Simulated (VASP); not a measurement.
# FeO (R-3m) in VASP: notebook

Runs on FeO. Level: PBE. Tasks: single point.

All numbers are computed with VASP 6.6.1; they aren't measurements. Logs are shortened: lines on timing, memory, paths and dates and some standing lists are left out, and cuts for length are marked.

### Step 1. The cell of the first run

Symmetry: R-3m, No. 166, trigonal system. Conventional cell: a = 3.035 Å, b = 3.035 Å, c = 7.547 Å, α = 90.00°, β = 90.00°, γ = 120.00°. Within 2.9 Å of Fe (site symmetry -3m) lie 6 O at 2.16 Å. Within 2.9 Å of O (site symmetry -3m) lie 6 Fe at 2.16 Å.

### Step 2. Single point, PBE

Input file INCAR:

```
PREC     = Accurate       # precision mode
ENCUT    = 520            # plane-wave cutoff, eV
EDIFF    = 1E-7           # SCF threshold, eV
ISMEAR   = -1             # smearing method
SIGMA    = 0.05           # smearing width, eV
LREAL    = F              # projectors in reciprocal space
LASPH    = T              # aspherical terms in the spheres
NELM     = 80             # most SCF steps
ALGO     = Normal         # electronic algorithm
ISIF     = 2              # what is computed and relaxed
LWAVE    = F              # write WAVECAR
LCHARG   = F              # write CHGCAR
GGA      = PE             # functional
NBANDS   = 14             # bands
```

Input file KPOINTS:

```
Automatic mesh
0
Gamma
  11 11 11
```

Input file POSCAR:

```
FeO
1.0
    1.5176821100      0.8762341800      2.5157945800
   -1.5176821100      0.8762341800      2.5157945800
    0.0000000000     -1.7524683500      2.5157945800
Fe O
1 1
Direct
    0.0000000000      0.0000000000      0.0000000000
    0.5000000000      0.5000000000      0.5000000000
```

Potentials or basis: VASP PAW PBE potentials, release 64 (Fe, O).

Launch:

```console
$ cat potpaw_PBE.64/Fe/POTCAR potpaw_PBE.64/O/POTCAR > POTCAR
$ mpirun -np 1 vasp_std > vasp.out
```

OUTCAR:

```text
PREC = Accurate
   ENCUT = 520
   EDIFF = 1E-7
   ISMEAR = -1
   LREAL = F
   LASPH = T
   NELM = 80
   ISIF = 2
   GGA = PE

 ion  position               nearest neighbor table
   1  0.000  0.000  0.000-   2 2.16   2 2.16   2 2.16   2 2.16   2 2.16   2 2.16
   2  0.500  0.500  0.500-   1 2.16   1 2.16   1 2.16   1 2.16   1 2.16   1 2.16

  LATTYP: Found a trigonal (rhomboedric) cell.
 ALAT       =     3.0660019070
 COS(alpha) =     0.5099427872

  Lattice vectors:

 A1 = (   1.5176821100,   0.8762341800,   2.5157945800)
 A2 = (  -1.5176821100,   0.8762341800,   2.5157945800)
 A3 = (   0.0000000000,  -1.7524683500,   2.5157945800)

Analysis of symmetry for initial positions (statically):
=====================================================================
 Subroutine PRICEL returns:
 Original cell was already a primitive cell.

 Routine SETGRP: Setting up the symmetry group for a
 trigonal (rhombohedral) supercell.

 Subroutine GETGRP returns: Found 12 space group operations
 (whereof 12 operations were pure point group operations)
 out of a pool of 12 trial point group operations.

The static configuration has the point symmetry D_3d.
[... 5 lines left out ...]

 Routine SETGRP: Setting up the symmetry group for a
 trigonal (rhombohedral) supercell.

 Subroutine GETGRP returns: Found 12 space group operations
 (whereof 12 operations were pure point group operations)
 out of a pool of 12 trial point group operations.

The dynamic configuration has the point symmetry D_3d.
[... 7 lines left out ...]
                                     Primitive cell

  volume of cell :      20.0737

  direct lattice vectors                    reciprocal lattice vectors
     1.517682110  0.876234180  2.515794580     0.329449755  0.190207905  0.132496244
    -1.517682110  0.876234180  2.515794580    -0.329449755  0.190207905  0.132496244
     0.000000000 -1.752468350  2.515794580     0.000000000 -0.380415809  0.132496245

  length of vectors
     3.066001907  3.066001907  3.066001906     0.402829298  0.402829298  0.402829297

  position of ions in fractional coordinates (direct lattice)
     0.000000000  0.000000000  0.000000000
     0.500000000  0.500000000  0.500000000

  ion indices of the primitive-cell ions
   primitive index   ion index
                 1           1
                 2           2

----------------------------------------------------------------------------------------

 KPOINTS: Automatic mesh

Automatic generation of k-mesh.
 Grid dimensions read from file:
 generate k-points for:   11   11   11

 Generating k-lattice:

  Cartesian coordinates                     Fractional coordinates (reciprocal lattice)
     0.029949978  0.017291628  0.012045113     0.090909091  0.000000000 -0.000000000
    -0.029949978  0.017291628  0.012045113     0.000000000  0.090909091 -0.000000000
     0.000000000 -0.034583255  0.012045113     0.000000000  0.000000000  0.090909091

  Length of vectors
     0.036620845  0.036620845  0.036620845

  Shift w.r.t. Gamma in fractional coordinates (k-lattice)
     0.000000000  0.000000000  0.000000000

 Subroutine IBZKPT returns following result:
 ===========================================

 Found    146 irreducible k-points:

 Following reciprocal coordinates:
            Coordinates               Weight
  0.000000  0.000000  0.000000      1.000000
  0.090909 -0.000000 -0.000000      6.000000
  0.181818  0.000000 -0.000000      6.000000
  0.272727 -0.000000  0.000000      6.000000
  0.363636 -0.000000  0.000000      6.000000
  0.454545  0.000000  0.000000      6.000000
[... 16 lines left out ...]
 -0.272727  0.181818  0.000000     12.000000
 -0.181818  0.181818  0.000000      6.000000
 [... further k-points ...]
   k-points           NKPTS =    146   k-points in BZ     NKDIM =    146   number of bands    NBANDS=     14
   number of dos      NEDOS =    301   number of ions     NIONS =      2
   total plane-waves  NPLWV =  13824
   dimension x,y,z NGX =    24 NGY =   24 NGZ =   24
   dimension x,y,z NGXF=    48 NGYF=   48 NGZF=   48
   ions per type =               1   1
   NGX,Y,Z   is equivalent  to a cutoff of  13.01, 13.01, 13.01 a.u.
   NGXF,Y,Z  is equivalent  to a cutoff of  26.03, 26.03, 26.03 a.u.
 SYSTEM =  unknown system
   PREC   = accura    normal or accurate (medium, high low for compatibility)
   ISTART =      0    job   : 0-new  1-cont  2-samecut
   ICHARG =      2    charge: 1-file 2-atom 10-const
   ISPIN  =      1    spin polarized calculation?
   LNONCOLLINEAR =      F non collinear calculations
   LSORBIT =      F    spin-orbit coupling
   LASPH  =      T    aspherical Exc in radial PAW
   ENCUT  =  520.0 eV  38.22 Ry    6.18 a.u.   5.70  5.70  5.70*2*pi/ulx,y,z
   NELM   =     80;   NELMIN=  2; NELMDL= -5     # of ELM steps
   EDIFF  = 0.1E-06   stopping-criterion for ELM
   LREAL  =      F    real-space projection
   EDIFFG = 0.1E-05   stopping-criterion for IOM
   NSW    =      0    number of steps for IOM
   IBRION =     -1    ionic relax: 0-MD 1-quasi-New 2-CG
   NFREE  =      0    steps in history (QN), initial steepest desc. (CG)
   ISIF   =      2    stress and relaxation
   ISYM   =      2    0-nonsym 1-usesym 2-fastsym
   POTIM  = 0.5000    time-step for ionic-motion
   TEBEG  =    0.0;   TEEND  =   0.0 temperature during run
   PSTRESS=    0.0 pullay stress
   NELECT =      14.0000    total number of electrons
   NUPDOWN=      -1.0000    fix difference up-down
   EMIN   =  10.00;   EMAX   =-10.00  energy-range for DOS
   EFERMI =   0.00;   METHOD = LEGACY
   ISMEAR =    -1;   SIGMA  =   0.05  broadening in eV -4-tet -1-fermi 0-gaus
   EFERMI_NEDOS =   21; number of points for ismear=-14 and -15
   IALGO  =     38    algorithm
   IMIX   =      4    mixing-type and parameters
     AMIX     =   0.40;   BMIX     =  1.00
     AMIX_MAG =   1.60;   BMIX_MAG =  1.00
  volume/ion in A,a.u.               =      10.04        67.73
  Fermi-wavevector in a.u.,A,eV,Ry     =   1.451805  2.743514 28.677524  2.107739
  Thomas-Fermi vector in A             =   2.569260
   LORBIT       =      0    0 simple, 1 ext, 2 COOP (PROOUT), +10 PAW based schemes
   GGA     = PE    functional components
[... 5 lines left out ...]
 non-spin polarized calculation
  energy-cutoff  :      520.00
  volume of cell :       20.07
 maximum number of plane-waves:       550
   NGX = 11   NGY = 11   NGZ = 11

 number of electron      13.9999999 magnetization

 Free energy of the ion-electron system (eV)
  ---------------------------------------------------
  ext. energy  EPLUGINS =         0.00000000
  ---------------------------------------------------
  free energy    TOTEN  =       -13.54197609 eV

  energy without entropy =      -13.48087220  energy(sigma->0) =      -13.51142415

 E-fermi :   5.4748     XC(G=0): -12.2068

 val. band max:        5.4738042163   @ k =  -0.4545   0.4545   0.0000
 cond. band min:       5.4764903907   @ k =  -0.2727   0.3636   0.1818
 fundamental gap:      0.0026861744
 Fermi energy:         5.4748061866

 k-point     1 :       0.0000    0.0000    0.0000
  band No.  band energies     occupation
      1     -14.9483      2.00000
      2       1.8155      2.00000
      3       1.9039      2.00000
      4       1.9039      2.00000
      5       4.1530      2.00000
      6       4.2295      2.00000
      7       4.2295      2.00000
      8       4.6854      2.00000
      9       4.6854      2.00000
     10       6.4776      0.00000
     11      21.7084      0.00000
     12      23.4301      0.00000
     13      23.8080      0.00000
     14      23.8080      0.00000

 k-point     2 :       0.0909   -0.0000   -0.0000
  band No.  band energies     occupation
      1     -14.8714      2.00000
      2       1.3233      2.00000
      3       1.5702      2.00000
      4       1.6476      2.00000
      5       4.2464      2.00000
      6       4.3148      2.00000
      7       4.3363      2.00000
      8       4.9651      1.99993
      9       4.9685      1.99992
     10       6.9975      0.00000
     11      20.5600      0.00000
     12      23.2248      0.00000
     13      23.5445      0.00000
     14      24.1977      0.00000

 k-point     3 :       0.1818    0.0000   -0.0000
  band No.  band energies     occupation
      1     -14.6586      2.00000
      2       0.1779      2.00000
      3       1.0400      2.00000
      4       1.1210      2.00000
      5       4.4580      2.00000
      6       4.5181      2.00000
      7       4.5343      2.00000
      8       5.6007      0.14914
      9       5.6010      0.14836
     10       8.1245      0.00000
     11      18.6138      0.00000
     12      22.2534      0.00000
     13      22.5187      0.00000
     14      24.6782      0.00000
[... 324 lines left out ...]
 k-point    23 :      -0.2727    0.1818    0.0000
  band No.  band energies     occupation
      1     -14.0464      2.00000
      2      -1.5833      2.00000
      3       0.0858      2.00000
      4       0.1434      2.00000
      5       4.8251      2.00000
      6       4.9724      1.99991
      7       5.2756      1.96348
      8       5.7068      0.01915
      9       7.1369      0.00000
     10      11.0785      0.00000
     11      15.9335      0.00000
     12      17.4095      0.00000
     13      20.5266      0.00000
     14      25.7161      0.00000

 k-point    24 :      -0.1818    0.1818    0.0000
  band No.  band energies     occupation
      1     -14.2870      2.00000
      2      -1.0388      2.00000
      3       0.3449      2.00000
      4       0.6096      2.00000
      5       4.6099      2.00000
      6       4.8466      1.99999
      7       5.0712      1.99938
      8       5.3842      1.71922
      9       6.8095      0.00000
     10       9.9830      0.00000
     11      17.1623      0.00000
     12      18.4323      0.00000
     13      21.5790      0.00000
     14      24.7086      0.00000

 [... further k-points ...]

------------------------ aborting loop because EDIFF is reached ----------------------------------------

  FORCE on cell =-STRESS in cart. coord.  units (eV):
  Direction    XX          YY          ZZ          XY          YZ          ZX
  --------------------------------------------------------------------------------------
  -------------------------------------------------------------------------------------
  Total       -3.2205674     -3.2205675     -3.2065822      0.0000000     -0.0000000      0.0000000
  in kB     -257.0487823   -257.0487834   -255.9325501      0.0000000     -0.0000003      0.0000000
  external PRESSURE =    -256.6767053 kB  Pullay stress =       0.0000000 kB

 VOLUME and BASIS-vectors are now :
 -----------------------------------------------------------------------------
  energy-cutoff  :      520.00
  volume of cell :       20.07
      direct lattice vectors                 reciprocal lattice vectors
     1.517682110  0.876234180  2.515794580     0.329449755  0.190207905  0.132496244
    -1.517682110  0.876234180  2.515794580    -0.329449755  0.190207905  0.132496244
     0.000000000 -1.752468350  2.515794580     0.000000000 -0.380415809  0.132496245

 POSITION                                       TOTAL-FORCE (eV/Angst)
 -----------------------------------------------------------------------------------
      0.00000      0.00000      0.00000         0.000000      0.000000     -0.000000
      0.00000      0.00000      3.77369         0.000000     -0.000000      0.000000
 -----------------------------------------------------------------------------------
    total drift:                               -0.000000      0.000000     -0.000000

  FREE ENERGIE OF THE ION-ELECTRON SYSTEM (eV)
  ---------------------------------------------------
  free  energy   TOTEN  =       -13.5419760928 eV

  energy  without entropy=      -13.4808721980  energy(sigma->0) =      -13.51142415
```

It took 26 s on 1 thread of Intel Xeon 6975P-C (Granite Rapids), shared host; peak memory 0.17 GiB.

What came out:

```yaml
Free_energy: -13.5420 eV
Pressure: -25.7 GPa
Band_gap_on_the_k_mesh: zero (band 7 reaches 5.50 eV, above the bottom of band 8 at 4.69 eV)
```

Caveat: the run has no spin polarisation; semilocal functionals often make such compounds metallic where correlation or magnetic order opens a gap, which also shifts bond lengths. With open d or f shells a metallic result of PBE can be an artefact of self-interaction; +U or a hybrid may open a gap.

### Step 3. Single point, PBE, collinear spin, ferromagnetic start

Input file INCAR:

```
SYSTEM = FeO
PREC = Accurate
ENCUT = 520
EDIFF = 1E-6
ISMEAR = -1
SIGMA = 0.05
LREAL = .False.
LASPH = .True.
NELM = 150
ALGO = Normal
ISIF = 2
LWAVE = .False.
LCHARG = .False.
ISPIN = 2
MAGMOM = -2.68 0
LORBIT = 11
LMAXMIX = 4
GGA = PE
NBANDS = 18
```

Input file KPOINTS:

```
regular mesh
0
Gamma
  11 11 11
  0 0 0
```

POSCAR is that of step 2.

Potentials or basis: VASP PAW PBE potentials, release 64 (Fe, O).

Launch:

```console
$ cat potpaw_PBE.64/Fe/POTCAR potpaw_PBE.64/O/POTCAR > POTCAR
$ mpirun -np 1 vasp_std > vasp.out
```

Wall time 70 s (1 thread of Intel Xeon 6975P-C (Granite Rapids), shared host); peak memory 0.21 GiB.

Results (log left out):

| Quantity | Value |
| --- | --- |
| Free energy | -14.9352 eV |
| Pressure | -0.6 GPa |
| Band gap on the k mesh | zero (filled and empty bands overlap) |
| Net moment | -4.00 μB per cell |
| Site moments | Fe -3.62; O -0.30 μB |
| Valence electrons inside the program's atomic spheres | Fe 6.73; O 4.99 |

Stress tensor (GPa, compression positive):
```
-0.30  0.00  0.00
 0.00 -0.30  0.00
 0.00  0.00 -1.24
```

Levels at points of the mesh, in eV from the Fermi level:
Spin up:
```
           k point  band 1  band 2  band 3  band 4  band 5  band 6  band 7  band 8  band 9  band 10
(0.00, 0.00, 0.00)  -20.17   -3.29   -3.19   -3.19   -0.78   -0.70   -0.70    0.20    0.20     0.88
```
Spin down:
| k point | band 6 | band 7 | band 8 | band 9 | band 10 | band 11 | band 12 | band 13 |
| --- | --- | --- | --- | --- | --- | --- | --- | --- |
| (0.00, 0.00, 0.00) | -3.75 | -3.75 | -3.67 | -3.67 | 0.08 | 15.46 | 16.76 | 17.15 |

Caveat: a cell with one magnetic atom can't hold antiferromagnetic order, which such compounds often take; semilocal functionals often make such compounds metallic where correlation or magnetic order opens a gap, which also shifts bond lengths. With open d or f shells a metallic result of PBE can be an artefact of self-interaction; +U or a hybrid may open a gap.

### Step 4. Single point, PBE, collinear spin, ferromagnetic start

Input file INCAR:

```
SYSTEM = FeO
  ALGO = Normal
  EDIFF = 1E-6
  ENCUT = 520
  GGA = PE
  ISIF = 2
  ISMEAR = -1
  ISPIN = 2
  LASPH = .True.
  LCHARG = .True.
  LELF = .True.
  LMAXMIX = 4
  LORBIT = 11
  LREAL = .False.
  LVHAR = .True.
  LWAVE = .False.
  MAGMOM = 4.5 0
  NBANDS = 18
  NELM = 150
  PREC = Accurate
  SIGMA = 0.05
```

Input file KPOINTS:

```
k-points
0
Gamma
  11 11 11
  0 0 0
```

POSCAR is that of step 3.

Potentials or basis: VASP PAW PBE potentials, release 64 (Fe, O).

Launch:

```console
$ cat potpaw_PBE.64/Fe/POTCAR potpaw_PBE.64/O/POTCAR > POTCAR
$ mpirun -np 1 vasp_std > vasp.out
```

OUTCAR:

```text
SYSTEM = FeO
   EDIFF = 1E-6
   ENCUT = 520
   GGA = PE
   ISIF = 2
   ISMEAR = -1
   ISPIN = 2
   LASPH = .True.
   LORBIT = 11
   LREAL = .False.
   NELM = 150
   PREC = Accurate

 ion  position               nearest neighbor table
   1  0.000  0.000  0.000-   2 2.16   2 2.16   2 2.16   2 2.16   2 2.16   2 2.16
   2  0.500  0.500  0.500-   1 2.16   1 2.16   1 2.16   1 2.16   1 2.16   1 2.16

  LATTYP: Found a trigonal (rhomboedric) cell.
 ALAT       =     3.0660019070
 COS(alpha) =     0.5099427872

  Lattice vectors:

 A1 = (   1.5176821100,   0.8762341800,   2.5157945800)
 A2 = (  -1.5176821100,   0.8762341800,   2.5157945800)
 A3 = (   0.0000000000,  -1.7524683500,   2.5157945800)
[... 1222 lines left out ...]
 -----------------------------------------------------------------------------
  energy-cutoff  :      520.00
  volume of cell :       20.07
      direct lattice vectors                 reciprocal lattice vectors
     1.517682110  0.876234180  2.515794580     0.329449755  0.190207905  0.132496244
    -1.517682110  0.876234180  2.515794580    -0.329449755  0.190207905  0.132496244
     0.000000000 -1.752468350  2.515794580     0.000000000 -0.380415809  0.132496245

 POSITION                                       TOTAL-FORCE (eV/Angst)
 -----------------------------------------------------------------------------------
      0.00000      0.00000      0.00000         0.000000      0.000000     -0.000000
      0.00000      0.00000      3.77369         0.000000     -0.000000      0.000000
 -----------------------------------------------------------------------------------
    total drift:                               -0.000000      0.000000     -0.000000

  FREE ENERGIE OF THE ION-ELECTRON SYSTEM (eV)
  ---------------------------------------------------
  free  energy   TOTEN  =       -14.9352428629 eV

  energy  without entropy=      -14.9233877820  energy(sigma->0) =      -14.92931532

 total charge

# of ion       s       p       d       tot
------------------------------------------
    1        0.287   0.357   6.084   6.728
    2        1.556   3.436   0.000   4.993
--------------------------------------------------
tot          1.843   3.793   6.084  11.720

 magnetization (x)

# of ion       s       p       d       tot
------------------------------------------
    1        0.027   0.021   3.571   3.619
    2        0.030   0.271   0.000   0.301
--------------------------------------------------
tot          0.057   0.292   3.571   3.920
```

stdout:

```text
POSCAR found type information on POSCAR FeO
 POSCAR found :  2 types and       2 ions
 scaLAPACK will be used
 LDA part: xc-table for (Slater+PW92), standard interpolation
 POSCAR, INCAR and KPOINTS ok, starting setup
 FFT: planning ... GRIDC
 FFT: planning ... GRID_SOFT
 FFT: planning ... GRID
 WAVECAR not read
 entering main loop
```

Wall time 79 s (1 thread of Intel Xeon 6975P-C (Granite Rapids), shared host); peak memory 0.21 GiB.

Results:

```
Free energy                                           : -14.9352 eV
Pressure                                              : -0.7 GPa
Band gap on the k mesh                                : zero (filled and empty bands overlap)
Net moment                                            : 4.00 μB per cell
Site moments                                          : Fe +3.62; O +0.30 μB
Valence electrons inside the program's atomic spheres : Fe 6.73; O 4.99
```

Stress tensor (GPa, compression positive):
```
-0.36  0.00  0.00
 0.00 -0.36  0.00
 0.00  0.00 -1.30
```

Caveat: a cell with one magnetic atom can't hold antiferromagnetic order, which such compounds often take; semilocal functionals often make such compounds metallic where correlation or magnetic order opens a gap, which also shifts bond lengths. With open d or f shells a metallic result of PBE can be an artefact of self-interaction; +U or a hybrid may open a gap.
